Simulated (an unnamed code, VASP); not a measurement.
# One calculation of Ta, two programs

```xyz
1
Lattice="-1.6513 1.6513 1.6513 1.6513 -1.6513 1.6513 1.6513 1.6513 -1.6513" Properties=species:S:1:pos:R:3 pbc="T T T"
Ta    0.0000    0.0000    0.0000
```

Alike in both runs: task single point; functional PBE; k mesh 14 × 14 × 14; no spin polarisation.

|  | VASP | unnamed code |
| --- | --- | --- |
| version | VASP 6.6.1 | unnamed code |
| potentials or method | VASP PAW PBE potentials, release 64 (Ta_pv), cutoff 500 eV | plane waves, PAW |
| occupations | methfessel-paxton of order 1, width 0.3 eV | cold, width 0.3 eV |
| valence electrons in the cell | 11 | 13 |

```tsv
	VASP	unnamed code	unnamed code less VASP
pressure (GPa)	3.0	3.0	-0.04
```

VASP's potentials hold 11 valence electrons a cell and the unnamed code's 13, so a difference there can come from the potentials and not from the codes. The unnamed code's warnings: stress scf threshold loose.

Neither program's run includes spin-orbit coupling.
